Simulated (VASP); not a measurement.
# Te2Mo (P6_3/mmc) in VASP: a series of runs

Te2Mo is run at these levels: PBE; tasks: electric field gradients, single point.

Everything below comes from runs of VASP 6.6.1. Logs are shortened: lines on timing, memory, paths and dates and some standing lists are left out, and cuts for length are marked.

## Step 1: The cell of the first run

It takes space group P6_3/mmc (No. 194, hexagonal). The conventional cell has a = 3.518 Å, b = 3.518 Å, c = 13.974 Å, α = 90.00°, β = 90.00°, γ = 120.00°. Within 3.7 Å of Te (site symmetry 3m) lie 3 Mo at 2.72 Å and 7 Te at 3.52 to 3.61 Å. Mo (site symmetry -6m2) has 6 Te at 2.72 Å and 6 Mo at 3.52 Å within 3.6 Å.

## Step 2: Electric field gradients, PBE

File INCAR:

```
PREC     = Accurate       # precision mode
ENCUT    = 520            # plane-wave cutoff, eV
EDIFF    = 1E-8           # SCF threshold, eV
ISMEAR   = -1             # smearing method
SIGMA    = 0.05           # smearing width, eV
LREAL    = F              # projectors in reciprocal space
LASPH    = T              # aspherical terms in the spheres
NELM     = 60             # most SCF steps
ALGO     = Normal         # electronic algorithm
ISIF     = 2              # what is computed and relaxed
LWAVE    = F              # write WAVECAR
LCHARG   = F              # write CHGCAR
GGA      = PE             # functional
LEFG     = T            
NBANDS   = 35             # bands
```

File KPOINTS:

```
regular mesh
0
Gamma
  11 11 3
```

File POSCAR:

```
Te2Mo
1.0
    3.5181997508      0.0000000000      0.0000000000
   -1.7590998754      3.0468503597      0.0000000000
    0.0000000000      0.0000000000     13.9736000000
Te Mo
4 2
Direct
    0.3333333333      0.6666666667      0.6210000000
    0.6666666667      0.3333333333      0.1210000000
    0.3333333333      0.6666666667      0.8790000000
    0.6666666667      0.3333333333      0.3790000000
    0.3333333333      0.6666666667      0.2500000000
    0.6666666667      0.3333333333      0.7500000000
```

Potentials or basis: VASP PAW PBE potentials, release 64 (Te, Mo_sv).

Started as:

```bash
$ cat potpaw_PBE.64/Te/POTCAR potpaw_PBE.64/Mo_sv/POTCAR > POTCAR
$ mpirun -np 1 vasp_std > vasp.out
```

OUTCAR:

```text
PREC = Accurate
   ENCUT = 520
   EDIFF = 1E-8
   ISMEAR = -1
   LREAL = F
   LASPH = T
   NELM = 60
   ISIF = 2
   GGA = PE

 ion  position               nearest neighbor table
   1  0.333  0.667  0.621-   6 2.72   6 2.72   6 2.72   3 3.61
   2  0.667  0.333  0.121-   5 2.72   5 2.72   5 2.72   4 3.61
   3  0.333  0.667  0.879-   6 2.72   6 2.72   6 2.72   1 3.61
   4  0.667  0.333  0.379-   5 2.72   5 2.72   5 2.72   2 3.61
   5  0.333  0.667  0.250-   2 2.72   4 2.72   2 2.72   4 2.72   2 2.72   4 2.72
   6  0.667  0.333  0.750-   1 2.72   3 2.72   1 2.72   3 2.72   1 2.72   3 2.72

  LATTYP: Found a hexagonal cell.
 ALAT       =     3.5181997508
 C/A-ratio  =     3.9718040446

  Lattice vectors:

 A1 = (   3.5181997508,   0.0000000000,   0.0000000000)
 A2 = (  -1.7590998754,   3.0468503597,   0.0000000000)
 A3 = (   0.0000000000,   0.0000000000,  13.9736000000)

Analysis of symmetry for initial positions (statically):
=====================================================================
 Subroutine PRICEL returns:
 Original cell was already a primitive cell.

 Routine SETGRP: Setting up the symmetry group for a
 hexagonal supercell.

 Subroutine GETGRP returns: Found 24 space group operations
 (whereof 12 operations were pure point group operations)
 out of a pool of 24 trial point group operations.

The static configuration has the point symmetry D_3d.
 The point group associated with its full space group is D_6h.

Analysis of symmetry for dynamics (positions and initial velocities):
=====================================================================
 Subroutine PRICEL returns:
 Original cell was already a primitive cell.

 Routine SETGRP: Setting up the symmetry group for a
 hexagonal supercell.

 Subroutine GETGRP returns: Found 24 space group operations
 (whereof 12 operations were pure point group operations)
 out of a pool of 24 trial point group operations.

The dynamic configuration has the point symmetry D_3d.
 The point group associated with its full space group is D_6h.

 Subroutine INISYM returns: Found 24 space group operations
 (whereof 12 operations are pure point group operations),
 and found     1 'primitive' translations

----------------------------------------------------------------------------------------

                                     Primitive cell

  volume of cell :     149.7890

  direct lattice vectors                    reciprocal lattice vectors
     3.518199751  0.000000000  0.000000000     0.284236277  0.164103891  0.000000000
    -1.759099875  3.046850360  0.000000000     0.000000000  0.328207782  0.000000000
     0.000000000  0.000000000 13.973600000     0.000000000  0.000000000  0.071563520

  length of vectors
     3.518199751  3.518199751 13.973600000     0.328207782  0.328207782  0.071563520

  position of ions in fractional coordinates (direct lattice)
     0.333333333  0.666666667  0.621000000
     0.666666667  0.333333333  0.121000000
     0.333333333  0.666666667  0.879000000
     0.666666667  0.333333333  0.379000000
     0.333333333  0.666666667  0.250000000
     0.666666667  0.333333333  0.750000000

  ion indices of the primitive-cell ions
   primitive index   ion index
                 1           1
                 2           2
                 3           3
                 4           4
                 5           5
                 6           6

----------------------------------------------------------------------------------------

 KPOINTS: regular mesh

Automatic generation of k-mesh.
 Grid dimensions read from file:
 generate k-points for:   11   11    3

 Generating k-lattice:

  Cartesian coordinates                     Fractional coordinates (reciprocal lattice)
     0.025839662  0.014918536  0.000000000     0.090909091  0.000000000  0.000000000
     0.000000000  0.029837071  0.000000000     0.000000000  0.090909091  0.000000000
     0.000000000  0.000000000  0.023854507     0.000000000  0.000000000  0.333333333

  Length of vectors
     0.029837071  0.029837071  0.023854507

  Shift w.r.t. Gamma in fractional coordinates (k-lattice)
     0.000000000  0.000000000  0.000000000

 Subroutine IBZKPT returns following result:
 ===========================================

 Found     32 irreducible k-points:

 Following reciprocal coordinates:
            Coordinates               Weight
  0.000000  0.000000  0.000000      1.000000
  0.090909 -0.000000  0.000000      6.000000
  0.181818 -0.000000  0.000000      6.000000
  0.272727 -0.000000  0.000000      6.000000
  0.363636  0.000000  0.000000      6.000000
  0.454545  0.000000  0.000000      6.000000
[... 16 lines left out ...]
  0.090909  0.090909  0.333333     12.000000
  0.181818  0.090909  0.333333     24.000000
 [... further k-points ...]
   k-points           NKPTS =     32   k-points in BZ     NKDIM =     32   number of bands    NBANDS=     35
   number of dos      NEDOS =    301   number of ions     NIONS =      6
   total plane-waves  NPLWV =  84672
   dimension x,y,z NGX =    28 NGY =   28 NGZ =  108
   dimension x,y,z NGXF=    56 NGYF=   56 NGZF=  216
   ions per type =               4   2
   NGX,Y,Z   is equivalent  to a cutoff of  13.23, 13.23, 12.85 a.u.
   NGXF,Y,Z  is equivalent  to a cutoff of  26.46, 26.46, 25.70 a.u.
 SYSTEM =  unknown system
   PREC   = accura    normal or accurate (medium, high low for compatibility)
   ISTART =      0    job   : 0-new  1-cont  2-samecut
   ICHARG =      2    charge: 1-file 2-atom 10-const
   ISPIN  =      1    spin polarized calculation?
   LNONCOLLINEAR =      F non collinear calculations
   LSORBIT =      F    spin-orbit coupling
   LASPH  =      T    aspherical Exc in radial PAW
   ENCUT  =  520.0 eV  38.22 Ry    6.18 a.u.   6.54  6.54 25.98*2*pi/ulx,y,z
   NELM   =     60;   NELMIN=  2; NELMDL= -5     # of ELM steps
   EDIFF  = 0.1E-07   stopping-criterion for ELM
   LREAL  =      F    real-space projection
   EDIFFG = 0.1E-06   stopping-criterion for IOM
   NSW    =      0    number of steps for IOM
   IBRION =     -1    ionic relax: 0-MD 1-quasi-New 2-CG
   NFREE  =      0    steps in history (QN), initial steepest desc. (CG)
   ISIF   =      2    stress and relaxation
   ISYM   =      2    0-nonsym 1-usesym 2-fastsym
   POTIM  = 0.5000    time-step for ionic-motion
   TEBEG  =    0.0;   TEEND  =   0.0 temperature during run
   PSTRESS=    0.0 pullay stress
   NELECT =      52.0000    total number of electrons
   NUPDOWN=      -1.0000    fix difference up-down
   EMIN   =  10.00;   EMAX   =-10.00  energy-range for DOS
   EFERMI =   0.00;   METHOD = LEGACY
   ISMEAR =    -1;   SIGMA  =   0.05  broadening in eV -4-tet -1-fermi 0-gaus
   EFERMI_NEDOS =   21; number of points for ismear=-14 and -15
   IALGO  =     38    algorithm
   IMIX   =      4    mixing-type and parameters
     AMIX     =   0.40;   BMIX     =  1.00
     AMIX_MAG =   1.60;   BMIX_MAG =  1.00
  volume/ion in A,a.u.               =      24.96       168.47
  Fermi-wavevector in a.u.,A,eV,Ry     =   1.150578  2.174277 18.011789  1.323829
  Thomas-Fermi vector in A             =   2.287241
   LORBIT       =      0    0 simple, 1 ext, 2 COOP (PROOUT), +10 PAW based schemes
   GGA     = PE    functional components
   LHFCALC =     F    Hartree Fock is set to
   AEXX    =    0.0000 exact exchange contribution
   IVDW    =     0    specifies the selected vdW correction
   LEPSILON=     F    determine dielectric tensor
   LRPA    =     F    only Hartree local field effects (RPA)
 non-spin polarized calculation
  energy-cutoff  :      520.00
  volume of cell :      149.79
 maximum number of plane-waves:      4095
 NGX is ok and might be reduce to    28

 number of electron      51.9999997 magnetization

 Free energy of the ion-electron system (eV)
  ---------------------------------------------------
  ext. energy  EPLUGINS =         0.00000000
  ---------------------------------------------------
  free energy    TOTEN  =       -35.98753420 eV

  energy without entropy =      -35.98750699  energy(sigma->0) =      -35.98752060

 E-fermi :   8.5164     XC(G=0): -10.4426

 val. band max:        8.1564555373   @ k =   0.0000   0.0000   0.0000
 cond. band min:       8.8885096761   @ k =   0.1818   0.1818   0.0000
 fundamental gap:      0.7320541388
 Fermi energy:         8.5164464416

 k-point     1 :       0.0000    0.0000    0.0000
  band No.  band energies     occupation
      1     -52.6641      2.00000
      2     -52.6641      2.00000
      3     -26.8313      2.00000
      4     -26.8312      2.00000
      5     -26.7077      2.00000
      6     -26.7077      2.00000
[... 27 lines left out ...]
     34      11.5410      0.00000
     35      13.8580      0.00000

 k-point     2 :       0.0909   -0.0000    0.0000
  band No.  band energies     occupation
      1     -52.6633      2.00000
      2     -52.6633      2.00000
      3     -26.8289      2.00000
      4     -26.8289      2.00000
      5     -26.7182      2.00000
      6     -26.7182      2.00000
[... 27 lines left out ...]
     34      11.3255      0.00000
     35      14.3593      0.00000
[... 796 lines left out ...]
     34      11.4430      0.00000
     35      15.0629      0.00000

 k-point    24 :       0.1818    0.0909    0.3333
  band No.  band energies     occupation
      1     -52.6595      2.00000
      2     -52.6595      2.00000
      3     -26.8175      2.00000
      4     -26.8175      2.00000
      5     -26.7673      2.00000
      6     -26.7673      2.00000
[... 27 lines left out ...]
     34      11.6548      0.00000
     35      14.8463      0.00000

 [... further k-points ...]

------------------------ aborting loop because EDIFF is reached ----------------------------------------

  FORCE on cell =-STRESS in cart. coord.  units (eV):
  Direction    XX          YY          ZZ          XY          YZ          ZX
  --------------------------------------------------------------------------------------
  -------------------------------------------------------------------------------------
  Total        2.5092584      2.5092584      3.2206708      0.0000000     -0.0000000      0.0000000
  in kB       26.8395997     26.8395997     34.4490296      0.0000000     -0.0000000      0.0000000
  external PRESSURE =      29.3760763 kB  Pullay stress =       0.0000000 kB

 VOLUME and BASIS-vectors are now :
 -----------------------------------------------------------------------------
  energy-cutoff  :      520.00
  volume of cell :      149.79
      direct lattice vectors                 reciprocal lattice vectors
     3.518199751  0.000000000  0.000000000     0.284236277  0.164103891  0.000000000
    -1.759099875  3.046850360  0.000000000     0.000000000  0.328207782  0.000000000
     0.000000000  0.000000000 13.973600000     0.000000000  0.000000000  0.071563520

 POSITION                                       TOTAL-FORCE (eV/Angst)
 -----------------------------------------------------------------------------------
     -0.00000      2.03123      8.67761         0.000000      0.000000     -0.189277
      1.75910      1.01562      1.69081        -0.000000     -0.000000     -0.189277
     -0.00000      2.03123     12.28279         0.000000     -0.000000      0.189277
      1.75910      1.01562      5.29599         0.000000     -0.000000      0.189277
     -0.00000      2.03123      3.49340         0.000000     -0.000000      0.000000
      1.75910      1.01562     10.48020        -0.000000      0.000000      0.000000
 -----------------------------------------------------------------------------------
    total drift:                               -0.000000      0.000000     -0.000000

  FREE ENERGIE OF THE ION-ELECTRON SYSTEM (eV)
  ---------------------------------------------------
  free  energy   TOTEN  =       -35.9875342015 eV

  energy  without entropy=      -35.9875069915  energy(sigma->0) =      -35.98752060

 Electric field gradients (V/A^2)
---------------------------------------------------------------------
 ion       V_xx      V_yy      V_zz      V_xy      V_xz      V_yz
---------------------------------------------------------------------
   1      89.531    89.531  -179.062     0.000     0.000    -0.000
   2      89.531    89.531  -179.062     0.000    -0.000     0.000
   3      89.531    89.531  -179.062     0.000    -0.000     0.000
   4      89.531    89.531  -179.062     0.000     0.000    -0.000
   5      36.541    36.540   -73.082    -0.001     0.000    -0.000
   6      36.541    36.540   -73.082    -0.001    -0.000     0.000
---------------------------------------------------------------------

 Electric field gradients after diagonalization (V/A^2)
 (convention: |V_zz| > |V_xx| > |V_yy|)
----------------------------------------------------------------------
 ion       V_xx      V_yy      V_zz     asymmetry (V_yy - V_xx)/ V_zz
----------------------------------------------------------------------
   1      89.531    89.531  -179.062       0.000
   2      89.531    89.531  -179.062       0.000
   3      89.531    89.531  -179.062       0.000
   4      89.531    89.531  -179.062       0.000
   5      36.542    36.540   -73.082       0.000
   6      36.542    36.540   -73.082       0.000
----------------------------------------------------------------------

           NMR quadrupolar parameters

 Cq : quadrupolar parameter    Cq=e*Q*V_zz/h
 eta: asymmetry parameters     (V_yy - V_xx)/ V_zz
 Q  : nuclear electric quadrupole moment in mb (millibarn)
----------------------------------------------------------------------
 ion       Cq(MHz)       eta       Q (mb)
----------------------------------------------------------------------
   1      -0.433       0.000       1.000
   2      -0.433       0.000       1.000
   3      -0.433       0.000       1.000
   4      -0.433       0.000       1.000
   5      -0.177       0.000       1.000
   6      -0.177       0.000       1.000
----------------------------------------------------------------------
```

Run time: 4.4 min. Hardware: 1 thread of Intel Xeon Platinum 8259CL at 2.50GHz (Skylake/Cascade Lake), shared host; peak memory 0.35 GiB.

Results:

```yaml
Free_energy: -35.9875 eV
Pressure: 2.9 GPa
Largest_force: 0.189 eV/Å
Band_gap_on_the_k_mesh: 0.73 eV (least direct gap 1.14 eV)
Largest_electric_field_gradient_by_atom: Te -179.1; Mo -73.1 V/Å²
```

Forces on the atoms (eV/Å):
```
Te   0.000  0.000 -0.189
Te   0.000  0.000 -0.189
Te   0.000  0.000  0.189
Te   0.000  0.000  0.189
Mo   0.000  0.000  0.000
Mo   0.000  0.000  0.000
```

Electric field gradients, principal values (V/Å²):
```
atom   least  middle  greatest (by size)
1 Te  89.531  89.531            -179.062
2 Te  89.531  89.531            -179.062
3 Te  89.531  89.531            -179.062
4 Te  89.531  89.531            -179.062
5 Mo  36.540  36.542             -73.082
6 Mo  36.540  36.542             -73.082
```

Caveat: without QUAD_EFG the Cq values of the log hold for a quadrupole moment of 1 mb, not for the nuclei; spin-orbit coupling is left out, which moves the levels of the heavy elements; this functional lacks dispersion, which binds layers or chains, so the pressure and a relaxed spacing across them are unreliable. PBE gaps usually lie below the measured ones, often by a third to a half.

(Continued in part 2 of 2.)
